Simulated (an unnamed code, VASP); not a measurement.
# One calculation of In2SbAs, two programs

The input INCAR:

```
SYSTEM = In2SbAs
PREC = Accurate ; ENCUT = 520
EDIFF = 1E-7 ; ISMEAR = -1
SIGMA = 0.02 ; LREAL = .FALSE.
LASPH = .TRUE. ; NELM = 80
ALGO = Normal ; ISIF = 2
LWAVE = .FALSE. ; LCHARG = .FALSE.
GGA = PE ; NBANDS = 46
```

File KPOINTS:

```
Automatic mesh
0
G
  6 6 6
  0 0 0
```

The input POSCAR:

```
In2SbAs
1.0
   -3.1690439246      3.1690439246      6.3152305142
    3.1690439246     -3.1690439246      6.3152305142
    3.1690439246      3.1690439246     -6.3152305142
As In Sb
2 4 2
Direct
    0.0000000000      0.0000000000      0.0000000000
    0.2500000000      0.7500000000      0.5000000000
    0.6250000000      0.6476029919      0.5226029919
    0.8976029919      0.3750000000      0.0226029919
    0.1250000000      0.1023970081      0.4773970081
    0.3523970081      0.8750000000     -0.0226029919
    0.5000000000      0.5000000000      0.0000000000
    0.7500000000      0.2500000000      0.5000000000
```

Input for the unnamed code:

```yaml
crystal:
  lattice:
    - [-3.1690439246, 3.1690439246, 6.3152305142]
    - [3.1690439246, -3.1690439246, 6.3152305142]
    - [3.1690439246, 3.1690439246, -6.3152305142]
  atoms:
    - { symbol: As, position: [0.0, 0.0, 0.0] }
    - { symbol: In, position: [0.625, 0.6476029919, 0.5226029919] }
    - { symbol: As, position: [0.25, 0.75, 0.5] }
    - { symbol: In, position: [0.8976029919, 0.375, 0.0226029919] }
    - { symbol: Sb, position: [0.5, 0.5, 0.0] }
    - { symbol: In, position: [0.125, 0.1023970081, 0.4773970081] }
    - { symbol: Sb, position: [0.75, 0.25, 0.5] }
    - { symbol: In, position: [0.3523970081, 0.875, -0.0226029919] }
kpoints:
  mp_grid: { grid: [6, 6, 6] }
  band_path:
    path:
      - [0.0, 0.0, 0.0]
      - [0.0, 0.0, 0.5]
      - [0.25, 0.25, 0.25]
      - [0.0, 0.5, 0.0]
      - [0.5, 0.5, -0.5]
      - [0.3129532435, 0.6870467565, -0.3129532435]
      - [-0.3129532435, 0.3129532435, 0.3129532435]
      - [-0.1259064871, 0.1259064871, 0.5]
      - [0.5, 0.5, -0.1259064871]
      - [0.0, 0.05, 0.0]
    npoints: 1
hamiltonian:
  xc: pbe
scf:
  occupations: { method: fermi_dirac, width: 0.02 }
  n_extra_bands: 6
output:
  forces: true
  stress: true
  eigenvalues: true
```

Alike in both runs: task single point; functional PBE; k mesh 6 × 6 × 6; occupations fermi-dirac, width 0.02 eV; no spin polarisation.

```csv
,VASP,unnamed code
version,VASP 6.6.1,unnamed code
potentials or method,"VASP PAW PBE potentials, release 64 (As, In_d, Sb)","plane waves, PAW"
plane-wave cutoff (eV),520,420
valence electrons in the cell,72,112
```

The unnamed code gave:

* pressure (GPa): 1.7
* rms of the force components (eV/Å): 0.002

Q: Estimate VASP's values.

A: Pressure (GPa): 1.7; rms of the force components (eV/Å): 0.005.

VASP's potentials hold 72 valence electrons a cell and the unnamed code's 112, so a difference there can come from the potentials and not from the codes.

Spin-orbit coupling is off throughout.

Time and hardware:

- unnamed code: 31 s of wall time on 2 threads of an Arm Neoverse V2, started by `dft run input.yaml --threads 2 --pin off --max-ram 3686MiB --backend cpu --events-out ev --progress --plain --runs-dir out`.

Each time is that of a single run on a host shared with other jobs, which can slow it. A run may also have computed things that aren't shown. The unnamed code was a development build. These times show the scale of the cost.
